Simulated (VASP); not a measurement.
# SiC (P6_3mc) in VASP: a series of runs

Runs on SiC. Level: PBE. Tasks: single point.

Program: VASP 6.6.1. These are calculated values, not measurements. Logs are shortened: lines on timing, memory, paths and dates and some standing lists are left out, and cuts for length are marked.

## (1) The cell of the first run

Symmetry: P6_3mc, No. 186, hexagonal system. Conventional cell: a = 3.094 Å, b = 3.094 Å, c = 10.129 Å, α = 90.00°, β = 90.00°, γ = 120.00°. Si (site symmetry 3m) has 4 C at 1.90 Å within 2.5 Å. Within 2.5 Å of Si (site symmetry 3m) lie 4 C at 1.89 to 1.90 Å. C (site symmetry 3m) has 4 Si at 1.89 to 1.90 Å within 2.5 Å. C (site symmetry 3m) has 4 Si at 1.90 Å within 2.5 Å.

## (2) Single point, PBE

INCAR reads:

```
SYSTEM = SiC
ALGO = Normal
EDIFF = 1E-6
ENCUT = 600
GGA = PE
GGA_COMPAT = .False.
ISIF = 2
ISMEAR = 0
LASPH = .True.
LCHARG = .True.
LELF = .True.
LREAL = .False.
LVHAR = .True.
LWAVE = .False.
NBANDS = 26
NELM = 120
PREC = Accurate
SIGMA = 0.02
```

KPOINTS reads:

```
k-points
0
Gamma
  12 12 4
  0 0 0
```

POSCAR reads:

```
SiC
1.0
    3.0941201827     -0.0000000029      0.0000000000
   -1.5470600888      2.6795866820      0.0000000000
    0.0000000000      0.0000000000     10.1293391975
Si C
4 4
Direct
    0.6666666667      0.3333333333      0.9378441882
    0.3333333333      0.6666666667      0.4378441882
    0.0000000000      0.0000000000      0.6878995562
    0.0000000000      0.0000000000      0.1878995562
    0.6666666667      0.3333333333      0.7498074459
    0.3333333333      0.6666666667      0.2498074459
    0.0000000000      0.0000000000      0.5004478096
    0.0000000000      0.0000000000      0.0004478096
```

Potentials or basis: VASP PAW PBE potentials, release 64 (Si, C).

Started as:

```bash
$ cat potpaw_PBE.64/Si/POTCAR potpaw_PBE.64/C/POTCAR > POTCAR
$ mpirun -np 1 vasp_std > vasp.out
```

OUTCAR:

```text
SYSTEM = SiC
   EDIFF = 1E-6
   ENCUT = 600
   GGA = PE
   ISIF = 2
   ISMEAR = 0
   LASPH = .True.
   LREAL = .False.
   NELM = 120
   PREC = Accurate

 ion  position               nearest neighbor table
   1  0.667  0.333  0.938-   8 1.90   8 1.90   8 1.90   5 1.90   3 3.10   3 3.10   3 3.10   4 3.10
                             4 3.10   4 3.10
   2  0.333  0.667  0.438-   7 1.90   7 1.90   7 1.90   6 1.90   4 3.10   4 3.10   4 3.10   3 3.10
                             3 3.10   3 3.10
   3  0.000  0.000  0.688-   5 1.89   5 1.89   5 1.89   7 1.90   1 3.10   1 3.10   1 3.10   2 3.10
                             2 3.10   2 3.10
   4  0.000  0.000  0.188-   6 1.89   6 1.89   6 1.89   8 1.90   2 3.10   2 3.10   2 3.10   1 3.10
                             1 3.10   1 3.10
   5  0.667  0.333  0.750-   3 1.89   3 1.89   3 1.89   1 1.90
   6  0.333  0.667  0.250-   4 1.89   4 1.89   4 1.89   2 1.90
   7  0.000  0.000  0.500-   2 1.90   2 1.90   2 1.90   3 1.90
   8  0.000  0.000  0.000-   1 1.90   1 1.90   1 1.90   4 1.90

  LATTYP: Found a hexagonal cell.
 ALAT       =     3.0941201827
 C/A-ratio  =     3.2737381224

  Lattice vectors:

 A1 = (   3.0941201827,  -0.0000000029,   0.0000000000)
 A2 = (  -1.5470600888,   2.6795866820,   0.0000000000)
 A3 = (   0.0000000000,   0.0000000000,  10.1293391975)

Analysis of symmetry for initial positions (statically):
=====================================================================
 Subroutine PRICEL returns:
 Original cell was already a primitive cell.

 Routine SETGRP: Setting up the symmetry group for a
 hexagonal supercell.

 Subroutine GETGRP returns: Found 12 space group operations
 (whereof  6 operations were pure point group operations)
 out of a pool of 24 trial point group operations.

The static configuration has the point symmetry C_3v.
 The point group associated with its full space group is C_6v.

Analysis of symmetry for dynamics (positions and initial velocities):
=====================================================================
 Subroutine PRICEL returns:
 Original cell was already a primitive cell.

 Routine SETGRP: Setting up the symmetry group for a
 hexagonal supercell.

 Subroutine GETGRP returns: Found 12 space group operations
 (whereof  6 operations were pure point group operations)
 out of a pool of 24 trial point group operations.

The dynamic configuration has the point symmetry C_3v.
 The point group associated with its full space group is C_6v.

 Subroutine INISYM returns: Found 12 space group operations
 (whereof  6 operations are pure point group operations),
 and found     1 'primitive' translations

----------------------------------------------------------------------------------------

                                     Primitive cell

  volume of cell :      83.9820

  direct lattice vectors                    reciprocal lattice vectors
     3.094120183 -0.000000003  0.000000000     0.323193652  0.186595941  0.000000000
    -1.547060089  2.679586682  0.000000000     0.000000000  0.373191883  0.000000000
     0.000000000  0.000000000 10.129339198     0.000000000  0.000000000  0.098723123

  length of vectors
     3.094120183  3.094120183 10.129339198     0.373191883  0.373191883  0.098723123

  position of ions in fractional coordinates (direct lattice)
     0.666666667  0.333333333  0.937844188
     0.333333333  0.666666667  0.437844188
     0.000000000  0.000000000  0.687899556
     0.000000000  0.000000000  0.187899556
     0.666666667  0.333333333  0.749807446
     0.333333333  0.666666667  0.249807446
     0.000000000  0.000000000  0.500447810
     0.000000000  0.000000000  0.000447810

  ion indices of the primitive-cell ions
   primitive index   ion index
                 1           1
                 2           2
                 3           3
                 4           4
                 5           5
                 6           6
                 7           7
                 8           8

----------------------------------------------------------------------------------------

 KPOINTS: k-points

Automatic generation of k-mesh.
 Grid dimensions read from file:
 generate k-points for:   12   12    4

 Generating k-lattice:

  Cartesian coordinates                     Fractional coordinates (reciprocal lattice)
     0.026932804  0.015549662  0.000000000     0.083333333  0.000000000  0.000000000
     0.000000000  0.031099324  0.000000000    -0.000000000  0.083333333  0.000000000
     0.000000000  0.000000000  0.024680781     0.000000000  0.000000000  0.250000000

  Length of vectors
     0.031099324  0.031099324  0.024680781

  Shift w.r.t. Gamma in fractional coordinates (k-lattice)
     0.000000000  0.000000000  0.000000000

 Subroutine IBZKPT returns following result:
 ===========================================

 Found     57 irreducible k-points:

 Following reciprocal coordinates:
            Coordinates               Weight
  0.000000  0.000000  0.000000      1.000000
  0.083333 -0.000000  0.000000      6.000000
  0.166667 -0.000000  0.000000      6.000000
  0.250000 -0.000000  0.000000      6.000000
  0.333333  0.000000  0.000000      6.000000
  0.416667 -0.000000  0.000000      6.000000
[... 16 lines left out ...]
  0.250000 -0.000000  0.250000     12.000000
  0.333333  0.000000  0.250000     12.000000
 [... further k-points ...]
   k-points           NKPTS =     57   k-points in BZ     NKDIM =     57   number of bands    NBANDS=     26
   number of dos      NEDOS =    301   number of ions     NIONS =      8
   total plane-waves  NPLWV =  65856
   dimension x,y,z NGX =    28 NGY =   28 NGZ =   84
   dimension x,y,z NGXF=    56 NGYF=   56 NGZF=  168
   ions per type =               4   4
   NGX,Y,Z   is equivalent  to a cutoff of  15.04, 15.04, 13.79 a.u.
   NGXF,Y,Z  is equivalent  to a cutoff of  30.09, 30.09, 27.57 a.u.
 SYSTEM =  SiC
   PREC   = accura    normal or accurate (medium, high low for compatibility)
   ISTART =      0    job   : 0-new  1-cont  2-samecut
   ICHARG =      2    charge: 1-file 2-atom 10-const
   ISPIN  =      1    spin polarized calculation?
   LNONCOLLINEAR =      F non collinear calculations
   LSORBIT =      F    spin-orbit coupling
   LASPH  =      T    aspherical Exc in radial PAW
   ENCUT  =  600.0 eV  44.10 Ry    6.64 a.u.   6.18  6.18 20.23*2*pi/ulx,y,z
   NELM   =    120;   NELMIN=  2; NELMDL= -5     # of ELM steps
   EDIFF  = 0.1E-05   stopping-criterion for ELM
   LREAL  =      F    real-space projection
   EDIFFG = 0.1E-04   stopping-criterion for IOM
   NSW    =      0    number of steps for IOM
   IBRION =     -1    ionic relax: 0-MD 1-quasi-New 2-CG
   NFREE  =      0    steps in history (QN), initial steepest desc. (CG)
   ISIF   =      2    stress and relaxation
   ISYM   =      2    0-nonsym 1-usesym 2-fastsym
   POTIM  = 0.5000    time-step for ionic-motion
   TEBEG  =    0.0;   TEEND  =   0.0 temperature during run
   PSTRESS=    0.0 pullay stress
   NELECT =      32.0000    total number of electrons
   NUPDOWN=      -1.0000    fix difference up-down
   EMIN   =  10.00;   EMAX   =-10.00  energy-range for DOS
   EFERMI =   0.00;   METHOD = LEGACY
   ISMEAR =     0;   SIGMA  =   0.02  broadening in eV -4-tet -1-fermi 0-gaus
   EFERMI_NEDOS =   21; number of points for ismear=-14 and -15
   IALGO  =     38    algorithm
   IMIX   =      4    mixing-type and parameters
     AMIX     =   0.40;   BMIX     =  1.00
     AMIX_MAG =   1.60;   BMIX_MAG =  1.00
  volume/ion in A,a.u.               =      10.50        70.84
  Fermi-wavevector in a.u.,A,eV,Ry     =   1.186851  2.242823 19.165368  1.408615
  Thomas-Fermi vector in A             =   2.323015
   LORBIT       =      0    0 simple, 1 ext, 2 COOP (PROOUT), +10 PAW based schemes
   GGA     = PE    functional components
   LHFCALC =     F    Hartree Fock is set to
   AEXX    =    0.0000 exact exchange contribution
   IVDW    =     0    specifies the selected vdW correction
   LEPSILON=     F    determine dielectric tensor
   LRPA    =     F    only Hartree local field effects (RPA)
 non-spin polarized calculation
 Gauss-broadening in eV      SIGMA  =   0.02
  energy-cutoff  :      600.00
  volume of cell :       83.98
 maximum number of plane-waves:      2820
 NGX is ok and might be reduce to    28

 number of electron      32.0000000 magnetization

 Free energy of the ion-electron system (eV)
  ---------------------------------------------------
  ext. energy  EPLUGINS =         0.00000000
  ---------------------------------------------------
  free energy    TOTEN  =       -60.25450850 eV

  energy without entropy =      -60.25450850  energy(sigma->0) =      -60.25450850

 E-fermi :   8.1047     XC(G=0): -11.2898

 val. band max:        8.0100679356   @ k =   0.0000   0.0000   0.0000
 cond. band min:      10.2334328517   @ k =   0.5000  -0.0000   0.0000
 fundamental gap:      2.2233649162
 Fermi energy:         8.1047094103

 k-point     1 :       0.0000    0.0000    0.0000
  band No.  band energies     occupation
      1      -7.3552      2.00000
      2      -6.1921      2.00000
      3      -6.1563      2.00000
      4      -3.8434      2.00000
      5      -0.5172      2.00000
      6       3.6577      2.00000
[... 18 lines left out ...]
     25      15.2994      0.00000
     26      15.9847      0.00000

 k-point     2 :       0.0833   -0.0000    0.0000
  band No.  band energies     occupation
      1      -7.2360      2.00000
      2      -6.0769      2.00000
      3      -6.0406      2.00000
      4      -3.7427      2.00000
      5      -0.4085      2.00000
      6       3.6934      2.00000
[... 18 lines left out ...]
     25      15.3645      0.00000
[... 608 lines left out ...]
     25      16.6637      0.00000
     26      16.8904      0.00000

 k-point    24 :       0.3333    0.0000    0.2500
  band No.  band energies     occupation
      1      -5.4536      2.00000
      2      -4.9013      2.00000
      3      -3.8778      2.00000
      4      -2.7498      2.00000
      5       0.7798      2.00000
      6       1.3086      2.00000
[... 18 lines left out ...]
     25      16.5306      0.00000
     26      17.1548      0.00000

 [... further k-points ...]

------------------------ aborting loop because EDIFF is reached ----------------------------------------

  FORCE on cell =-STRESS in cart. coord.  units (eV):
  Direction    XX          YY          ZZ          XY          YZ          ZX
  --------------------------------------------------------------------------------------
  -------------------------------------------------------------------------------------
  Total       -0.0982186     -0.0982186     -0.0947029     -0.0000000      0.0000000     -0.0000000
  in kB       -1.8737790     -1.8737790     -1.8067075     -0.0000000      0.0000000     -0.0000000
  external PRESSURE =      -1.8514218 kB  Pullay stress =       0.0000000 kB

 VOLUME and BASIS-vectors are now :
 -----------------------------------------------------------------------------
  energy-cutoff  :      600.00
  volume of cell :       83.98
      direct lattice vectors                 reciprocal lattice vectors
     3.094120183 -0.000000003  0.000000000     0.323193652  0.186595941  0.000000000
    -1.547060089  2.679586682  0.000000000     0.000000000  0.373191883  0.000000000
     0.000000000  0.000000000 10.129339198     0.000000000  0.000000000  0.098723123

 POSITION                                       TOTAL-FORCE (eV/Angst)
 -----------------------------------------------------------------------------------
      1.54706      0.89320      9.49974        -0.000000     -0.000000      0.001186
      0.00000      1.78639      4.43507         0.000000     -0.000000      0.001186
      0.00000      0.00000      6.96797        -0.000000      0.000000     -0.001129
      0.00000      0.00000      1.90330         0.000000     -0.000000     -0.001129
      1.54706      0.89320      7.59505         0.000000      0.000000     -0.000125
      0.00000      1.78639      2.53038        -0.000000      0.000000     -0.000125
      0.00000      0.00000      5.06921         0.000000      0.000000      0.000068
      0.00000      0.00000      0.00454        -0.000000      0.000000      0.000068
 -----------------------------------------------------------------------------------
    total drift:                                0.000000      0.000000     -0.000903

  FREE ENERGIE OF THE ION-ELECTRON SYSTEM (eV)
  ---------------------------------------------------
  free  energy   TOTEN  =       -60.2545085020 eV

  energy  without entropy=      -60.2545085020  energy(sigma->0) =      -60.25450850
```

Wall time 2.5 min (1 thread of Intel Xeon (Emerald Rapids), shared host); peak memory 0.3 GiB.

Results:

| Quantity | Value |
| --- | --- |
| Free energy | -60.2545 eV |
| Pressure | -0.2 GPa |
| Band gap on the k mesh | 2.22 eV (least direct gap 3.34 eV) |

A k mesh can miss the band edges.

## (3) Single point, PBE

INCAR reads:

```
SYSTEM = SiC
PREC = Accurate
ENCUT = 600
EDIFF = 1E-6
ISMEAR = 0
SIGMA = 0.01
LREAL = .FALSE.
LASPH = .TRUE.
NELM = 120
ALGO = Normal
ISIF = 2
LWAVE = .FALSE.
LCHARG = .FALSE.
GGA = PE
NBANDS = 26
GGA_COMPAT = .FALSE.
```

KPOINTS reads:

```
Automatic mesh
0
G
  12 12 4
  0 0 0
```

POSCAR is that of step 2.

Potentials or basis: VASP PAW PBE potentials, release 64 (Si, C).

Started as:

```bash
$ cat potpaw_PBE.64/Si/POTCAR potpaw_PBE.64/C/POTCAR > POTCAR
$ mpirun -np 1 vasp_std > vasp.out
```

Run time: 2.1 min. Hardware: 1 thread of Intel Xeon (Emerald Rapids), shared host; peak memory 0.3 GiB.

Results (log left out):

* Free energy: -60.2545 eV
* Pressure: -0.2 GPa
* Band gap on the k mesh: 2.22 eV (least direct gap 3.34 eV)

Levels at points of the mesh, in eV from the valence-band top:
```csv
k point,band 14,band 15,band 16,band 17,band 18,band 19
"(0.00, 0.00, 0.00)",-0.05,0.00,0.00,4.96,5.54,6.12
"(0.50, 0.00, 0.00)",-2.20,-1.56,-1.12,2.22,2.34,4.18
"(0.00, 0.00, 0.50)",-0.21,-0.21,-0.21,5.17,5.17,6.61
"(0.50, 0.00, 0.50)",-2.48,-1.54,-1.54,2.63,2.63,4.17
```

A k mesh can miss the band edges.
